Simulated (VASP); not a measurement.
Here is a VASP 6.6.1 calculation.

INCAR

```
PREC = Accurate
ENCUT = 520
EDIFF = 1E-7
ISMEAR = 0
SIGMA = 0.1
LREAL = False
LASPH = True
NELM = 80
ALGO = Normal
ISIF = 2
LWAVE = False
LCHARG = False
GGA = PE
NBANDS = 72
```

File KPOINTS:

```
regular mesh
0
Gamma
  4 4 1
```

POSCAR

```
PbS
1.0
    2.5176431700     -3.0766423800      0.0000000000
    2.5176431700      3.0766423800      0.0000000000
    0.0000000000      0.0000000000     15.2009687200
Pb S
6 6
Direct
    0.2078974700      0.7921025300      0.5838657100
    0.7921025300      0.2078974700      0.4161342900
    0.2921958800      0.7078041200      0.2500000000
    0.7921025300      0.2078974700      0.0838657100
    0.2078974700      0.7921025300      0.9161342900
    0.7078041200      0.2921958800      0.7500000000
    0.7921025300      0.2078974700      0.5838657100
    0.2078974700      0.7921025300      0.4161342900
    0.7078041200      0.2921958800      0.2500000000
    0.2078974700      0.7921025300      0.0838657100
    0.7921025300      0.2078974700      0.9161342900
    0.2921958800      0.7078041200      0.7500000000
```

Potentials or basis: VASP PAW PBE potentials, release 64 (Pb_d, S).

Command:

```sh
$ cat potpaw_PBE.64/Pb_d/POTCAR potpaw_PBE.64/S/POTCAR > POTCAR
$ mpirun -np 1 vasp_std > vasp.out
```

**Question.** Estimate the band gap on the k mesh.

**Answer.** 0.76 eV (least direct gap 0.84 eV).

**Question.** What does it give for the pressure?

**Answer.** 44.4 GPa.

**Question.** What does it give for the largest force?

**Answer.** 0.729 eV/Å.

Stress tensor (GPa, compression positive):
```
53.85  0.00  0.00
 0.00 24.13  0.00
 0.00  0.00 55.25
```

Caveat: the stress differs along the axes, from 24 to 55 GPa; spin-orbit coupling is left out, which moves the levels of the heavy elements. A k mesh can miss the band edges.

Timing: the PBE single point behind this (12 atoms in its input) took 3.1 min on one MPI rank of Intel Xeon Platinum 8259CL (Skylake/Cascade Lake). The host was shared with other jobs.
